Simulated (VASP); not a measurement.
# BaTiO3 (R3m) in VASP: single point with PBE

Aim: the single point of BaTiO3 with PBE.

All numbers are computed with VASP 6.6.1; they aren't measurements. Logs are shortened: lines on timing, memory, paths and dates and some standing lists are left out, and cuts for length are marked.

**1. The cell of the first run**

It takes space group R3m (No. 160, trigonal). The conventional cell has a = 5.726 Å, b = 5.726 Å, c = 7.070 Å, α = 90.00°, β = 90.00°, γ = 120.00°. Within 3.7 Å of Ba (site symmetry 3m) lie 12 O at 2.78 to 2.98 Å and 8 Ti at 3.43 to 3.64 Å. Ti (site symmetry 3m) has 6 O at 1.87 to 2.21 Å within 2.5 Å. O (site symmetry m) has 2 Ti at 1.87 to 2.21 Å within 2.5 Å.

**2. Single point, PBE**

INCAR reads:

```
ALGO = Normal
EDIFF = 1E-6
ENCUT = 1340
GGA = PE
GGA_COMPAT = False
ISIF = 2
ISMEAR = -1
LASPH = True
LCHARG = False
LREAL = False
LWAVE = False
NBANDS = 28
NELM = 120
PREC = Accurate
SIGMA = 0.02
```

KPOINTS reads:

```
k-points
0
Gamma
  6 6 6
```

POSCAR reads:

```
BaTiO3
1.0
    2.8631888323      1.6530628431      2.3565005969
   -2.8631888323      1.6530628431      2.3565005969
    0.0000000000     -3.3061256862      2.3565005968
Ba Ti O
1 1 3
Direct
   -0.0054008432     -0.0054008432     -0.0054008432
    0.4803547412      0.4803547412      0.4803547412
    0.5112004389      0.5112004389      0.0218452243
    0.0218452243      0.5112004389      0.5112004389
    0.5112004389      0.0218452243      0.5112004389
```

Potentials or basis: VASP PAW PBE potentials, release 64 (Ba_sv, Ti_sv, O_h).

Command:

```sh
cat potpaw_PBE.64/Ba_sv/POTCAR potpaw_PBE.64/Ti_sv/POTCAR potpaw_PBE.64/O_h/POTCAR > POTCAR
mpirun -np 1 vasp_std > vasp.out
```

OUTCAR:

```text
EDIFF = 1E-6
   ENCUT = 1340
   GGA = PE
   ISIF = 2
   ISMEAR = -1
   LASPH = True
   LREAL = False
   NELM = 120
   PREC = Accurate

 ion  position               nearest neighbor table
   1  0.995  0.995  0.995-   4 2.78   5 2.78   3 2.78   3 2.87   3 2.87   5 2.87   4 2.87   4 2.87
                             5 2.87   4 2.98   5 2.98   3 2.98   2 3.43   2 3.48   2 3.48   2 3.48
   2  0.480  0.480  0.480-   3 1.87   4 1.87   5 1.87   3 2.21   4 2.21   5 2.21   1 3.43   1 3.48
                             1 3.48   1 3.48   1 3.54   1 3.54   1 3.54   1 3.64
   3  0.511  0.511  0.022-   2 1.87   2 2.21   1 2.78   1 2.87   1 2.87   1 2.98
   4  0.022  0.511  0.511-   2 1.87   2 2.21   1 2.78   1 2.87   1 2.87   1 2.98
   5  0.511  0.022  0.511-   2 1.87   2 2.21   1 2.78   1 2.87   1 2.87   1 2.98

  LATTYP: Found a trigonal (rhomboedric) cell.
 ALAT       =     4.0599953345
 COS(alpha) =     0.0053302518

  Lattice vectors:

 A1 = (   2.8631888323,   1.6530628431,   2.3565005969)
 A2 = (  -2.8631888323,   1.6530628431,   2.3565005969)
 A3 = (   0.0000000000,  -3.3061256862,   2.3565005968)

Analysis of symmetry for initial positions (statically):
=====================================================================
 Subroutine PRICEL returns:
 Original cell was already a primitive cell.

 Routine SETGRP: Setting up the symmetry group for a
 trigonal (rhombohedral) supercell.

 Subroutine GETGRP returns: Found  6 space group operations
 (whereof  6 operations were pure point group operations)
 out of a pool of 12 trial point group operations.

The static configuration has the point symmetry C_3v.

Analysis of symmetry for dynamics (positions and initial velocities):
=====================================================================
 Subroutine PRICEL returns:
 Original cell was already a primitive cell.

 Routine SETGRP: Setting up the symmetry group for a
 trigonal (rhombohedral) supercell.

 Subroutine GETGRP returns: Found  6 space group operations
 (whereof  6 operations were pure point group operations)
 out of a pool of 12 trial point group operations.

The dynamic configuration has the point symmetry C_3v.

 Subroutine INISYM returns: Found  6 space group operations
 (whereof  6 operations are pure point group operations),
 and found     1 'primitive' translations

----------------------------------------------------------------------------------------

                                     Primitive cell

  volume of cell :      66.9203

  direct lattice vectors                    reciprocal lattice vectors
     2.863188832  1.653062843  2.356500597     0.174630466  0.100822947  0.141452684
    -2.863188832  1.653062843  2.356500597    -0.174630466  0.100822947  0.141452684
     0.000000000 -3.306125686  2.356500597     0.000000000 -0.201645893  0.141452684

  length of vectors
     4.059995334  4.059995334  4.059995334     0.246312663  0.246312663  0.246312663

  position of ions in fractional coordinates (direct lattice)
     0.994599157  0.994599157  0.994599157
     0.480354741  0.480354741  0.480354741
     0.511200439  0.511200439  0.021845224
     0.021845224  0.511200439  0.511200439
     0.511200439  0.021845224  0.511200439

  ion indices of the primitive-cell ions
   primitive index   ion index
                 1           1
                 2           2
                 3           3
                 4           4
                 5           5

----------------------------------------------------------------------------------------

 KPOINTS: k-points

Automatic generation of k-mesh.
 Grid dimensions read from file:
 generate k-points for:    6    6    6

 Generating k-lattice:

  Cartesian coordinates                     Fractional coordinates (reciprocal lattice)
     0.029105078  0.016803824  0.023575447     0.166666667  0.000000000  0.000000000
    -0.029105078  0.016803824  0.023575447     0.000000000  0.166666667  0.000000000
     0.000000000 -0.033607649  0.023575447     0.000000000  0.000000000  0.166666667

  Length of vectors
     0.041052110  0.041052110  0.041052110

  Shift w.r.t. Gamma in fractional coordinates (k-lattice)
     0.000000000  0.000000000  0.000000000

 Subroutine IBZKPT returns following result:
 ===========================================

 Found     32 irreducible k-points:

 Following reciprocal coordinates:
            Coordinates               Weight
  0.000000  0.000000  0.000000      1.000000
  0.166667  0.000000 -0.000000      6.000000
  0.333333  0.000000  0.000000      6.000000
  0.500000  0.000000  0.000000      3.000000
  0.166667  0.166667 -0.000000      6.000000
  0.333333  0.166667  0.000000     12.000000
[... 16 lines left out ...]
  0.500000  0.500000  0.166667      6.000000
 -0.333333  0.500000  0.166667     12.000000
 [... further k-points ...]
   k-points           NKPTS =     32   k-points in BZ     NKDIM =     32   number of bands    NBANDS=     28
   number of dos      NEDOS =    301   number of ions     NIONS =      5
   total plane-waves  NPLWV = 110592
   dimension x,y,z NGX =    48 NGY =   48 NGZ =   48
   dimension x,y,z NGXF=    96 NGYF=   96 NGZF=   96
   ions per type =               1   1   3
   NGX,Y,Z   is equivalent  to a cutoff of  19.65, 19.65, 19.65 a.u.
   NGXF,Y,Z  is equivalent  to a cutoff of  39.31, 39.31, 39.31 a.u.
 SYSTEM =  unknown system
   PREC   = accura    normal or accurate (medium, high low for compatibility)
   ISTART =      0    job   : 0-new  1-cont  2-samecut
   ICHARG =      2    charge: 1-file 2-atom 10-const
   ISPIN  =      1    spin polarized calculation?
   LNONCOLLINEAR =      F non collinear calculations
   LSORBIT =      F    spin-orbit coupling
   LASPH  =      T    aspherical Exc in radial PAW
   ENCUT  = 1340.0 eV  98.49 Ry    9.92 a.u.  12.12 12.12 12.12*2*pi/ulx,y,z
   NELM   =    120;   NELMIN=  2; NELMDL= -5     # of ELM steps
   EDIFF  = 0.1E-05   stopping-criterion for ELM
   LREAL  =      F    real-space projection
   EDIFFG = 0.1E-04   stopping-criterion for IOM
   NSW    =      0    number of steps for IOM
   IBRION =     -1    ionic relax: 0-MD 1-quasi-New 2-CG
   NFREE  =      0    steps in history (QN), initial steepest desc. (CG)
   ISIF   =      2    stress and relaxation
   ISYM   =      2    0-nonsym 1-usesym 2-fastsym
   POTIM  = 0.5000    time-step for ionic-motion
   TEBEG  =    0.0;   TEEND  =   0.0 temperature during run
   PSTRESS=    0.0 pullay stress
   NELECT =      40.0000    total number of electrons
   NUPDOWN=      -1.0000    fix difference up-down
   EMIN   =  10.00;   EMAX   =-10.00  energy-range for DOS
   EFERMI =   0.00;   METHOD = LEGACY
   ISMEAR =    -1;   SIGMA  =   0.02  broadening in eV -4-tet -1-fermi 0-gaus
   EFERMI_NEDOS =   21; number of points for ismear=-14 and -15
   IALGO  =     38    algorithm
   IMIX   =      4    mixing-type and parameters
     AMIX     =   0.40;   BMIX     =  1.00
     AMIX_MAG =   1.60;   BMIX_MAG =  1.00
  volume/ion in A,a.u.               =      13.38        90.32
  Fermi-wavevector in a.u.,A,eV,Ry     =   1.379035  2.605999 25.874728  1.901739
  Thomas-Fermi vector in A             =   2.504042
   LORBIT       =      0    0 simple, 1 ext, 2 COOP (PROOUT), +10 PAW based schemes
   GGA     = PE    functional components
   LHFCALC =     F    Hartree Fock is set to
   AEXX    =    0.0000 exact exchange contribution
   IVDW    =     0    specifies the selected vdW correction
   LEPSILON=     F    determine dielectric tensor
   LRPA    =     F    only Hartree local field effects (RPA)
 non-spin polarized calculation
  energy-cutoff  :     1340.00
  volume of cell :       66.92
 maximum number of plane-waves:      7484
   NGX = 25   NGY = 25   NGZ = 25

 number of electron      39.9999997 magnetization

 Free energy of the ion-electron system (eV)
  ---------------------------------------------------
  ext. energy  EPLUGINS =         0.00000000
  ---------------------------------------------------
  free energy    TOTEN  =       -40.08576583 eV

  energy without entropy =      -40.08576583  energy(sigma->0) =      -40.08576583

 E-fermi :   4.2899     XC(G=0): -11.0104

 val. band max:        3.7681305179   @ k =   0.5000   0.5000   0.5000
 cond. band min:       6.3578893676   @ k =   0.0000   0.0000   0.0000
 fundamental gap:      2.5897588497
 Fermi energy:         4.2898945252

 k-point     1 :       0.0000    0.0000    0.0000
  band No.  band energies     occupation
      1     -52.5193      2.00000
      2     -28.7750      2.00000
      3     -28.7722      2.00000
      4     -28.7722      2.00000
      5     -21.1246      2.00000
      6     -12.9328      2.00000
[... 20 lines left out ...]
     27       8.8355      0.00000
     28      10.6885      0.00000

 k-point     2 :       0.1667    0.0000   -0.0000
  band No.  band energies     occupation
      1     -52.5191      2.00000
      2     -28.7842      2.00000
      3     -28.7734      2.00000
      4     -28.7718      2.00000
      5     -21.1014      2.00000
      6     -12.9429      2.00000
[... 20 lines left out ...]
     27       9.3252      0.00000
     28      11.3279      0.00000

 k-point     3 :       0.3333    0.0000    0.0000
  band No.  band energies     occupation
      1     -52.5187      2.00000
      2     -28.8056      2.00000
      3     -28.7727      2.00000
      4     -28.7710      2.00000
      5     -21.0544      2.00000
      6     -13.0299      2.00000
[... 20 lines left out ...]
     27      10.4607      0.00000
     28      11.9562      0.00000

 k-point     4 :       0.5000    0.0000    0.0000
  band No.  band energies     occupation
      1     -52.5185      2.00000
      2     -28.8164      2.00000
      3     -28.7723      2.00000
      4     -28.7705      2.00000
      5     -21.0305      2.00000
      6     -13.0939      2.00000
[... 20 lines left out ...]
     27      11.1594      0.00000
     28      11.8896      0.00000

 k-point     5 :       0.1667    0.1667   -0.0000
  band No.  band energies     occupation
      1     -52.5189      2.00000
      2     -28.7848      2.00000
      3     -28.7823      2.00000
      4     -28.7721      2.00000
      5     -21.0805      2.00000
      6     -12.9179      2.00000
[... 20 lines left out ...]
     27       9.8156      0.00000
     28      11.6111      0.00000

 k-point     6 :       0.3333    0.1667    0.0000
  band No.  band energies     occupation
      1     -52.5185      2.00000
      2     -28.8050      2.00000
      3     -28.7825      2.00000
      4     -28.7713      2.00000
      5     -21.0374      2.00000
      6     -12.9408      2.00000
[... 463 lines left out ...]
      5     -20.9866      2.00000
      6     -12.6845      2.00000
[... 20 lines left out ...]
     27      11.6964      0.00000
     28      12.0274      0.00000

 k-point    22 :      -0.1667    0.3333    0.1667
  band No.  band energies     occupation
      1     -52.5183      2.00000
      2     -28.8045      2.00000
      3     -28.7832      2.00000
      4     -28.7808      2.00000
      5     -21.0203      2.00000
      6     -12.8504      2.00000
[... 20 lines left out ...]
     27      11.1074      0.00000
     28      11.9791      0.00000

 k-point    23 :       0.5000    0.5000    0.1667
  band No.  band energies     occupation
      1     -52.5175      2.00000
      2     -28.8138      2.00000
      3     -28.8122      2.00000
      4     -28.7802      2.00000
      5     -20.9546      2.00000
      6     -12.4551      2.00000
[... 20 lines left out ...]
     27      12.0807      0.00000
     28      12.3923      0.00000

 k-point    24 :      -0.3333    0.5000    0.1667
  band No.  band energies     occupation
      1     -52.5177      2.00000
      2     -28.8138      2.00000
      3     -28.8025      2.00000
      4     -28.7806      2.00000
      5     -20.9698      2.00000
      6     -12.6157      2.00000
[... 20 lines left out ...]
     27      11.7449      0.00000
     28      12.2019      0.00000

 [... further k-points ...]

------------------------ aborting loop because EDIFF is reached ----------------------------------------

  FORCE on cell =-STRESS in cart. coord.  units (eV):
  Direction    XX          YY          ZZ          XY          YZ          ZX
  --------------------------------------------------------------------------------------
  -------------------------------------------------------------------------------------
  Total        0.5608091      0.5608091      0.5651358      0.0000000      0.0000000      0.0000000
  in kB       13.4266442     13.4266442     13.5302323      0.0000000      0.0000000      0.0000000
  external PRESSURE =      13.4611736 kB  Pullay stress =       0.0000000 kB

 VOLUME and BASIS-vectors are now :
 -----------------------------------------------------------------------------
  energy-cutoff  :     1340.00
  volume of cell :       66.92
      direct lattice vectors                 reciprocal lattice vectors
     2.863188832  1.653062843  2.356500597     0.174630466  0.100822947  0.141452684
    -2.863188832  1.653062843  2.356500597    -0.174630466  0.100822947  0.141452684
     0.000000000 -3.306125686  2.356500597     0.000000000 -0.201645893  0.141452684

 POSITION                                       TOTAL-FORCE (eV/Angst)
 -----------------------------------------------------------------------------------
      0.00000      0.00000      7.03132         0.000000      0.000000      0.046452
      0.00000      0.00000      3.39587         0.000000      0.000000      0.050208
      0.00000      1.61787      2.46077         0.000000      0.016328     -0.032220
     -1.40112     -0.80893      2.46077        -0.014141     -0.008164     -0.032220
      1.40112     -0.80893      2.46077         0.014141     -0.008164     -0.032220
 -----------------------------------------------------------------------------------
    total drift:                               -0.000000      0.000000      0.000812

  FREE ENERGIE OF THE ION-ELECTRON SYSTEM (eV)
  ---------------------------------------------------
  free  energy   TOTEN  =       -40.0857658327 eV

  energy  without entropy=      -40.0857658327  energy(sigma->0) =      -40.08576583
```

It took 3.8 min on 1 thread of Intel Xeon Platinum 8375C at 2.90GHz (Ice Lake), shared host; peak memory 0.49 GiB.

What came out:

```yaml
Free_energy: -40.0858 eV
Pressure: 1.3 GPa
Largest_force: 0.050 eV/Å
Band_gap_on_the_k_mesh: 2.59 eV (least direct gap 3.13 eV)
```

Forces in eV/Å, atoms in the order of the input:
```
Ba   0.000  0.000  0.046
Ti   0.000  0.000  0.050
O    0.000  0.016 -0.032
O   -0.014 -0.008 -0.032
O    0.014 -0.008 -0.032
```

Caveat: spin-orbit coupling is left out, which moves the levels of the heavy elements. A k mesh can miss the band edges.
